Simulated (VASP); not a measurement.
# Ru14Pt in VASP: single point with r2SCAN

Aim: the single point of Ru14Pt with r2SCAN.

All numbers are computed with VASP 6.6.1; they aren't measurements. Logs are shortened: lines on timing, memory, paths and dates and some standing lists are left out, and cuts for length are marked.

## Step 1: The cell of the first run

The cell holds a slab with vacuum, 15 atoms: a = 4.682 Å, b = 4.682 Å, c = 20.541 Å, α = 90.00°, β = 90.00°, γ = 120.00°.

## Step 2: Single point, r2SCAN

File POSCAR:

```
Ru14Pt
1.0
    4.0543107257      2.3407573889      0.0000000000
   -4.0543107257      2.3407573889      0.0000000000
    0.0000000000      0.0000000000     20.5406794142
Ru Pt
14 1
Direct
    0.3333333333      0.3333333333      0.2938435386
    0.6666666667      0.0000000000      0.2941113881
    0.0000000000      0.6666666667      0.2941113881
    0.3333333333     -0.0016974437      0.3934867252
    0.6683641104      0.6683641104      0.3934867252
    0.9983025563      0.3333333333      0.3934867252
    0.6666666667      0.0000000000      0.4999998406
    0.0000000000      0.6666666667      0.4999998406
    0.3333333333     -0.0016974546      0.6065133133
    0.6683641213      0.6683641213      0.6065133133
    0.9983025454      0.3333333333      0.6065133133
    0.3333333333      0.3333333333      0.7061565686
    0.6666666667      0.0000000000      0.7058886293
    0.0000000000      0.6666666667      0.7058886293
    0.3333333333      0.3333333333      0.5000000615
```

File INCAR.step1:

```
PREC     = Accurate       # precision mode
ENCUT    = 440            # plane-wave cutoff, eV
ISMEAR   = 1              # smearing method
SIGMA    = 0.1            # smearing width, eV
LREAL    = False          # projectors in reciprocal space
LASPH    = True           # aspherical terms in the spheres
NELM     = 120            # most SCF steps
LDIPOL   = True         
IDIPOL   = 3            
DIPOL    = 0.5 0.5 0.500
NBANDS   = 116            # bands
GGA      = PE             # functional
ALGO     = Normal         # electronic algorithm
EDIFF    = 1E-5           # SCF threshold, eV
LWAVE    = True           # write WAVECAR
LCHARG   = False          # write CHGCAR
GGA_COMPAT= False        
NELMDL   = -8
```

File INCAR.step2:

```
PREC     = Accurate       # precision mode
ENCUT    = 440            # plane-wave cutoff, eV
EDIFF    = 1E-6           # SCF threshold, eV
ISMEAR   = 1              # smearing method
SIGMA    = 0.1            # smearing width, eV
LREAL    = False          # projectors in reciprocal space
LASPH    = True           # aspherical terms in the spheres
NELM     = 120            # most SCF steps
ALGO     = Normal         # electronic algorithm
ISIF     = 2              # what is computed and relaxed
LWAVE    = False          # write WAVECAR
LCHARG   = False          # write CHGCAR
LDIPOL   = True         
IDIPOL   = 3            
DIPOL    = 0.5 0.5 0.500
METAGGA  = R2SCAN         # meta-GGA
LMIXTAU  = True         
NBANDS   = 116            # bands
ISTART   = 1            
GGA_COMPAT= False
```

File KPOINTS:

```
Automatic mesh
0
Gamma
  6 6 1
```

Potentials or basis: VASP PAW PBE potentials, release 64 (Ru_pv, Pt).

The run is started by

```
$ cat potpaw_PBE.64/Ru_pv/POTCAR potpaw_PBE.64/Pt/POTCAR > POTCAR
$ cp INCAR.step1 INCAR
$ mpirun -np 1 vasp_std > vasp.out
$ cp INCAR.step2 INCAR
$ mpirun -np 1 vasp_std > vasp.out
```

OUTCAR:

```text
PREC = Accurate
   ENCUT = 440
   EDIFF = 1E-6
   ISMEAR = 1
   LREAL = False
   LASPH = True
   NELM = 120
   ISIF = 2
   METAGGA = R2SCAN
   ISTART = 1

 ion  position               nearest neighbor table
   1  0.333  0.333  0.294-   4 2.58   6 2.58   5 2.58   3 2.70   2 2.70   3 2.70   2 2.70   2 2.70
                             3 2.70
   2  0.667  0.000  0.294-   5 2.57   6 2.57   4 2.57   3 2.70   3 2.70   3 2.70   1 2.70   1 2.70
                             1 2.70
   3  0.000  0.667  0.294-   5 2.57   4 2.57   6 2.57   2 2.70   2 2.70   2 2.70   1 2.70   1 2.70
                             1 2.70
   4  0.333  0.998  0.393-   3 2.57   2 2.57   1 2.58   8 2.69   7 2.69  15 2.69   5 2.70   5 2.70
                             6 2.70   6 2.70   6 2.72   5 2.72
   5  0.668  0.668  0.393-   2 2.57   3 2.57   1 2.58   7 2.69   8 2.69  15 2.69   4 2.70   6 2.70
                             6 2.70   4 2.70   4 2.72   6 2.72
   6  0.998  0.333  0.393-   2 2.57   3 2.57   1 2.58   7 2.69   8 2.69  15 2.69   5 2.70   5 2.70
                             4 2.70   4 2.70   4 2.72   5 2.72
   7  0.667  0.000  0.500-   5 2.69   6 2.69   4 2.69  10 2.69  11 2.69   9 2.69   8 2.70  15 2.70
                            15 2.70   8 2.70   8 2.70  15 2.70
   8  0.000  0.667  0.500-   5 2.69   4 2.69   6 2.69  10 2.69   9 2.69  11 2.69   7 2.70  15 2.70
                            15 2.70   7 2.70   7 2.70  15 2.70
   9  0.333  0.998  0.607-  14 2.57  13 2.57  12 2.58   8 2.69   7 2.69  15 2.69  10 2.70  10 2.70
                            11 2.70  11 2.70  11 2.72  10 2.72
  10  0.668  0.668  0.607-  13 2.57  14 2.57  12 2.58   8 2.69   7 2.69  15 2.69   9 2.70  11 2.70
                             9 2.70  11 2.70   9 2.72  11 2.72
  11  0.998  0.333  0.607-  13 2.57  14 2.57  12 2.58   7 2.69   8 2.69  15 2.69  10 2.70  10 2.70
                             9 2.70   9 2.70   9 2.72  10 2.72
  12  0.333  0.333  0.706-   9 2.58  11 2.58  10 2.58  14 2.70  13 2.70  13 2.70  14 2.70  13 2.70
                            14 2.70
  13  0.667  0.000  0.706-  10 2.57  11 2.57   9 2.57  14 2.70  14 2.70  14 2.70  12 2.70  12 2.70
                            12 2.70
  14  0.000  0.667  0.706-  10 2.57   9 2.57  11 2.57  13 2.70  13 2.70  13 2.70  12 2.70  12 2.70
                            12 2.70
  15  0.333  0.333  0.500-   9 2.69  11 2.69  10 2.69   6 2.69   4 2.69   5 2.69   8 2.70   7 2.70
                             8 2.70   7 2.70   8 2.70   7 2.70

  LATTYP: Found a hexagonal cell.
 ALAT       =     4.6815147777
 C/A-ratio  =     4.3876139219

  Lattice vectors:

 A1 = (   4.0543107257,   2.3407573889,   0.0000000000)
 A2 = (  -4.0543107257,   2.3407573889,   0.0000000000)
 A3 = (   0.0000000000,   0.0000000000,  20.5406794142)

Analysis of symmetry for initial positions (statically):
=====================================================================
 Subroutine PRICEL returns:
 Original cell was already a primitive cell.

 Routine SETGRP: Setting up the symmetry group for a
 hexagonal supercell.

 Subroutine GETGRP returns: Found 12 space group operations
 (whereof  4 operations were pure point group operations)
 out of a pool of 24 trial point group operations.

The static configuration has the point symmetry C_2v.
 The point group associated with its full space group is D_3h.

Analysis of symmetry for dynamics (positions and initial velocities):
=====================================================================
 Subroutine PRICEL returns:
 Original cell was already a primitive cell.

 Routine SETGRP: Setting up the symmetry group for a
 hexagonal supercell.

 Subroutine GETGRP returns: Found 12 space group operations
 (whereof  4 operations were pure point group operations)
 out of a pool of 24 trial point group operations.

The dynamic configuration has the point symmetry C_2v.
 The point group associated with its full space group is D_3h.

 Subroutine INISYM returns: Found 12 space group operations
 (whereof  4 operations are pure point group operations),
 and found     1 'primitive' translations

----------------------------------------------------------------------------------------

                                     Primitive cell

  volume of cell :     389.8686

  direct lattice vectors                    reciprocal lattice vectors
     4.054310726  2.340757389  0.000000000     0.123325525  0.213606076  0.000000000
    -4.054310726  2.340757389  0.000000000    -0.123325525  0.213606076  0.000000000
     0.000000000  0.000000000 20.540679414     0.000000000  0.000000000  0.048683881

  length of vectors
     4.681514778  4.681514778 20.540679414     0.246651051  0.246651051  0.048683881
[... 50 lines left out ...]

  Length of vectors
     0.041108508  0.041108508  0.048683881

  Shift w.r.t. Gamma in fractional coordinates (k-lattice)
     0.000000000  0.000000000  0.000000000

 Subroutine IBZKPT returns following result:
 ===========================================

 Found      7 irreducible k-points:

 Following reciprocal coordinates:
            Coordinates               Weight
  0.000000  0.000000  0.000000      1.000000
  0.166667  0.000000  0.000000      6.000000
  0.333333  0.000000  0.000000      6.000000
  0.500000  0.000000  0.000000      3.000000
  0.166667  0.166667  0.000000      6.000000
  0.333333  0.166667  0.000000     12.000000
  0.333333  0.333333  0.000000      2.000000
   k-points           NKPTS =      7   k-points in BZ     NKDIM =      7   number of bands    NBANDS=    116
   number of dos      NEDOS =    301   number of ions     NIONS =     15
   total plane-waves  NPLWV = 147456
   dimension x,y,z NGX =    32 NGY =   32 NGZ =  144
   dimension x,y,z NGXF=    64 NGYF=   64 NGZF=  288
   ions per type =              14   1
   NGX,Y,Z   is equivalent  to a cutoff of  11.36, 11.36, 11.65 a.u.
   NGXF,Y,Z  is equivalent  to a cutoff of  22.73, 22.73, 23.31 a.u.
 SYSTEM =  unknown system
   PREC   = accura    normal or accurate (medium, high low for compatibility)
   ISTART =      1    job   : 0-new  1-cont  2-samecut
   ICHARG =      0    charge: 1-file 2-atom 10-const
   ISPIN  =      1    spin polarized calculation?
   LNONCOLLINEAR =      F non collinear calculations
   LSORBIT =      F    spin-orbit coupling
   LASPH  =      T    aspherical Exc in radial PAW
   ENCUT  =  440.0 eV  32.34 Ry    5.69 a.u.   8.01  8.01 35.13*2*pi/ulx,y,z
   NELM   =    120;   NELMIN=  2; NELMDL=  0     # of ELM steps
   EDIFF  = 0.1E-05   stopping-criterion for ELM
   LREAL  =      F    real-space projection
   EDIFFG = 0.1E-04   stopping-criterion for IOM
   NSW    =      0    number of steps for IOM
   IBRION =     -1    ionic relax: 0-MD 1-quasi-New 2-CG
   NFREE  =      0    steps in history (QN), initial steepest desc. (CG)
   ISIF   =      2    stress and relaxation
   ISYM   =      2    0-nonsym 1-usesym 2-fastsym
   POTIM  = 0.5000    time-step for ionic-motion
   TEBEG  =    0.0;   TEEND  =   0.0 temperature during run
   PSTRESS=    0.0 pullay stress
   NELECT =     206.0000    total number of electrons
   NUPDOWN=      -1.0000    fix difference up-down
   EMIN   =  10.00;   EMAX   =-10.00  energy-range for DOS
   EFERMI =   0.00;   METHOD = LEGACY
   ISMEAR =     1;   SIGMA  =   0.10  broadening in eV -4-tet -1-fermi 0-gaus
   EFERMI_NEDOS =   21; number of points for ismear=-14 and -15
   IALGO  =     38    algorithm
   IMIX   =      4    mixing-type and parameters
     AMIX     =   0.40;   BMIX     =  1.00
     AMIX_MAG =   1.60;   BMIX_MAG =  1.00
  volume/ion in A,a.u.               =      25.99       175.40
  Fermi-wavevector in a.u.,A,eV,Ry     =   1.323502  2.501055 23.832736  1.751657
  Thomas-Fermi vector in A             =   2.453105
   LORBIT       =      0    0 simple, 1 ext, 2 COOP (PROOUT), +10 PAW based schemes
   METAGGA = R2SCAN    functional components
   LHFCALC =     F    Hartree Fock is set to
   AEXX    =    0.0000 exact exchange contribution
   IVDW    =     0    specifies the selected vdW correction
   LEPSILON=     F    determine dielectric tensor
   LRPA    =     F    only Hartree local field effects (RPA)
 non-spin polarized calculation
 Methfessel and Paxton  Order N= 1 SIGMA  =   0.10
  energy-cutoff  :      440.00
  volume of cell :      389.87
 maximum number of plane-waves:      8214
   NGX = 17   NGY = 17   NGZ = 71

 number of electron     205.9999994 magnetization

 dipolmoment           0.000000      0.000000      0.000113 electrons x Angstroem

 Free energy of the ion-electron system (eV)
  ---------------------------------------------------
  ext. energy  EPLUGINS =         0.00000000
  ---------------------------------------------------
  free energy    TOTEN  =      -400.63836680 eV

  energy without entropy =     -400.63639749  energy(sigma->0) =     -400.63771036

 E-fermi :   4.4176     XC(G=0):  -8.9218

 val. band max:        4.4115109548   @ k =   0.3333   0.1667   0.0000
 cond. band min:       4.4225153206   @ k =   0.5000   0.0000   0.0000
 fundamental gap:      0.0110043658
 Fermi energy:         4.4176113579

 k-point     1 :       0.0000    0.0000    0.0000
  band No.  band energies     occupation
      1     -40.6966      2.00000
      2     -40.5803      2.00000
      3     -40.5730      2.00000
      4     -40.5028      2.00000
      5     -40.4984      2.00000
      6     -40.4827      2.00000
[... 815 lines left out ...]
    114       5.1820     -0.00000
    115       5.1830     -0.00000
 [bands above 115 left out]

------------------------ aborting loop because EDIFF is reached ----------------------------------------

 vacuum level on the upper side and lower side of the slab       (xc-potential included)        -0.110        -0.111

  FORCE on cell =-STRESS in cart. coord.  units (eV):
  Direction    XX          YY          ZZ          XY          YZ          ZX
  --------------------------------------------------------------------------------------
  -------------------------------------------------------------------------------------
  Total       -5.9257145     -5.9257145      0.3094479      0.0000000      0.0000000      0.0000000
  in kB      -24.3519125    -24.3519125      1.2716859      0.0000000      0.0000000      0.0000000
  external PRESSURE =     -15.8107130 kB  Pullay stress =       0.0000000 kB

 VOLUME and BASIS-vectors are now :
 -----------------------------------------------------------------------------
  energy-cutoff  :      440.00
  volume of cell :      389.87
      direct lattice vectors                 reciprocal lattice vectors
     4.054310726  2.340757389  0.000000000     0.123325525  0.213606076  0.000000000
    -4.054310726  2.340757389  0.000000000    -0.123325525  0.213606076  0.000000000
     0.000000000  0.000000000 20.540679414     0.000000000  0.000000000  0.048683881

 POSITION                                       TOTAL-FORCE (eV/Angst)
 -----------------------------------------------------------------------------------
      0.00000      1.56050      6.03575        -0.000000      0.000000     -0.075593
      2.70287      1.56050      6.04125        -0.000000      0.000000     -0.070213
     -2.70287      1.56050      6.04125        -0.000000      0.000000     -0.070213
     -2.69599      3.11704      8.08248        -0.011531      0.006658      0.081265
      0.00000      3.12896      8.08248        -0.000000     -0.013315      0.081265
      2.69599      3.11704      8.08248         0.011531      0.006658      0.081265
      2.70287      1.56050     10.27034        -0.000000      0.000000      0.000000
     -2.70287      1.56050     10.27034        -0.000000      0.000000      0.000000
     -2.69599      3.11704     12.45820        -0.011531      0.006658     -0.081265
      0.00000      3.12896     12.45820        -0.000000     -0.013315     -0.081265
      2.69599      3.11704     12.45820         0.011531      0.006658     -0.081265
      0.00000      1.56050     14.50494        -0.000000      0.000000      0.075593
      2.70287      1.56050     14.49943        -0.000000      0.000000      0.070213
     -2.70287      1.56050     14.49943        -0.000000      0.000000      0.070213
      0.00000      1.56050     10.27034        -0.000000      0.000000      0.000000
 -----------------------------------------------------------------------------------
    total drift:                                0.000000      0.000088      0.031277

  FREE ENERGIE OF THE ION-ELECTRON SYSTEM (eV)
  ---------------------------------------------------
  free  energy   TOTEN  =      -400.6383667951 eV

  energy  without entropy=     -400.6363974895  energy(sigma->0) =     -400.63771036

 vacuum level on the upper side and lower side of the slab         9.332         9.330
```

Run time: 29 min. Hardware: 1 thread of Intel Xeon Platinum 8259CL at 2.50GHz (Skylake/Cascade Lake), shared host; peak memory 0.5 GiB.

What came out:

```
Free energy            : -400.6384 eV
Largest force          : 0.082 eV/Å
Band gap on the k mesh : zero (bands 103 and 104 overlap by 0.32 eV)
```

Forces in eV/Å, atoms in the order of the input:
```
Ru   0.000  0.000 -0.076
Ru   0.000  0.000 -0.070
Ru   0.000  0.000 -0.070
Ru  -0.012  0.007  0.081
Ru   0.000 -0.013  0.081
Ru   0.012  0.007  0.081
Ru   0.000  0.000  0.000
Ru   0.000  0.000  0.000
Ru  -0.012  0.007 -0.081
Ru   0.000 -0.013 -0.081
Ru   0.012  0.007 -0.081
Ru   0.000  0.000  0.076
Ru   0.000  0.000  0.070
Ru   0.000  0.000  0.070
Pt   0.000  0.000  0.000
```

Levels at points of the mesh, in eV from the Fermi level:
```
           k point  band 100  band 101  band 102  band 103  band 104  band 105  band 106  band 107
(0.00, 0.00, 0.00)     -0.41     -0.41     -0.20     -0.20      0.16      0.22      0.22      0.36
(0.50, 0.00, 0.00)     -0.37     -0.30      0.00      0.20      0.39      0.44      0.54      0.57
```

Caveat: the PAW data sets were made with another functional, which shifts forces and pressure a little; spin-orbit coupling is left out, which moves the levels of the heavy elements.
